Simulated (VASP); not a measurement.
Write the native input for VASP 6.6.1 that does the following.

* Task: single point
* Functional: PBEsol
* Potentials or basis: VASP PAW PBE potentials, release 64 (Ti_sv, Te)
* Cutoff: 500 eV
* k mesh: 10 × 10 × 10
* Occupations: fermi-dirac, width 0.03 eV
* Spin: no spin polarisation
* Dipole correction: no
* Further INCAR settings: ALGO = Normal; EDIFF = 1e-06; NBANDS = 16

The structure of TiTe (zincblende type) lies in POSCAR:

```
TiTe
1.0
    0.0000000000      3.0828831537      3.0828831537
    3.0828831537      0.0000000000      3.0828831537
    3.0828831537      3.0828831537      0.0000000000
Ti Te
1 1
Direct
    0.0000000000      0.0000000000      0.0000000000
    0.2500000000      0.2500000000      0.2500000000
```

The input as run:

INCAR

```
ALGO = Normal ; EDIFF = 1E-6
ENCUT = 500 ; GGA = PS
GGA_COMPAT = F ; ISIF = 2
ISMEAR = -1 ; LASPH = T
LCHARG = F ; LREAL = F
LWAVE = F ; NBANDS = 16
NELM = 120 ; PREC = Accurate
SIGMA = 0.03
```

KPOINTS

```
k-points
0
Gamma
  10 10 10
```

Potentials or basis: VASP PAW PBE potentials, release 64 (Ti_sv, Te).

The run is started by

```bash
$ cat potpaw_PBE.64/Ti_sv/POTCAR potpaw_PBE.64/Te/POTCAR > POTCAR
$ mpirun -np 1 vasp_std > vasp.out
```

It gave:

| Quantity | Value |
| --- | --- |
| Pressure | -0.2 GPa |
| Band gap on the k mesh | zero (bands 9 and 10 overlap by 0.22 eV) |

Caveat: the PAW data sets were made with another functional, which shifts forces and pressure a little; spin-orbit coupling is left out, which moves the levels of the heavy elements.

Run time: 32 s on 1 thread of Intel Xeon 8481C (shared host), peak memory 0.2 GiB.
